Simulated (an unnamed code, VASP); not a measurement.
# RbP2O5: VASP beside the unnamed code

File INCAR:

```
  ALGO = Normal
  EDIFF = 1E-6
  EDIFFG = -0.04
  ENCUT = 600
  GGA = PE
  IBRION = 2
  ISIF = 3
  ISMEAR = 0
  LASPH = True
  LCHARG = False
  LREAL = False
  LWAVE = False
  NELM = 80
  NSW = 90
  PREC = Accurate
  SIGMA = 0.1
```

KPOINTS

```
k-points
0
Gamma
  6 6 6
```

Contents of POSCAR:

```
RbP2O5
1.0
    5.6589368600      0.0000000000      0.0000000000
   -2.8294684300      4.9007830800      0.0000000000
    0.0000000000      0.0000000000      3.2698627500
Rb P O
1 2 5
Direct
    0.0000000000      0.0000000000      0.0833000000
    0.3333333300      0.6666666700      0.5000000000
    0.6666666700      0.3333333300      0.5000000000
    0.3333333300      0.6666666700      0.9831453100
    0.0000000000      0.5000000000      0.6070381300
    0.5000000000      0.5000000000      0.6070381300
    0.5000000000      0.0000000000      0.6070381300
    0.6666666700      0.3333333300      0.9831453100
```

Input for the unnamed code:

```yaml
crystal:
  lattice:
    - [5.65893686, 0.0, 0.0]
    - [-2.82946843, 4.90078308, 0.0]
    - [0.0, 0.0, 3.26986275]
  atoms:
    - { symbol: Rb, position: [0.0, 0.0, 0.0833] }
    - { symbol: P, position: [0.33333333, 0.66666667, 0.5] }
    - { symbol: P, position: [0.66666667, 0.33333333, 0.5] }
    - { symbol: O, position: [0.33333333, 0.66666667, 0.98314531] }
    - { symbol: O, position: [0.0, 0.5, 0.60703813] }
    - { symbol: O, position: [0.5, 0.5, 0.60703813] }
    - { symbol: O, position: [0.5, 0.0, 0.60703813] }
    - { symbol: O, position: [0.66666667, 0.33333333, 0.98314531] }
basis:
  ecutwfc: 420
kpoints:
  mp_grid: { grid: [6, 6, 6] }
hamiltonian:
  xc: pbe
scf:
  occupations: { method: gaussian, width: 0.1 }
  lower_state_search: "off"
output:
  forces: true
  stress: true
  eigenvalues: true
relax:
  adjacent_minimum: "off"
  f_tol: 0.04
  max_steps: 70
  cell: { stress_tol: 0.4 }
```

Alike in both runs: task relaxation of cell and atoms; functional PBE; k mesh 6 × 6 × 6; occupations gaussian, width 0.1 eV; no spin polarisation.

|  | VASP | unnamed code |
| --- | --- | --- |
| version | VASP 6.6.1 | unnamed code |
| potentials or method | VASP PAW PBE potentials, release 64 (Rb_sv, P, O), cutoff 600 eV | scalar-relativistic, plane waves, PAW |
| valence electrons in the cell | 49 | 49 |

|  | VASP | unnamed code | unnamed code less VASP |
| --- | --- | --- | --- |
| gap on the k mesh at the Fermi level, each at its own relaxed structure (eV) | none | none | - |
| relaxed volume (Å³/atom) | 14.60 | 18.18 | +3.579 |
| relaxed length of the cell vector where the two differ most in proportion (Å) | 4.497 | 5.689 | +1.1918 |

A gap of «none» marks a metal or a gap that the smearing closes. One of these differences is far larger than is usual between the two programs; its cause wasn't traced.

Noted on VASP's run: the volume moved by over 15 %.

Time and hardware:

- unnamed code: 7.1 min of wall time on 1 thread of an Arm Neoverse V1, started by `dft run input.yaml --threads 1 --pin off --max-ram 2560MiB --backend cpu --events-out ev --progress --plain --runs-dir out`.

Each run was timed once on a host shared with other jobs, which can slow it. The unnamed code's time covers its whole relaxation, of 36 steps. The unnamed code was a development build.
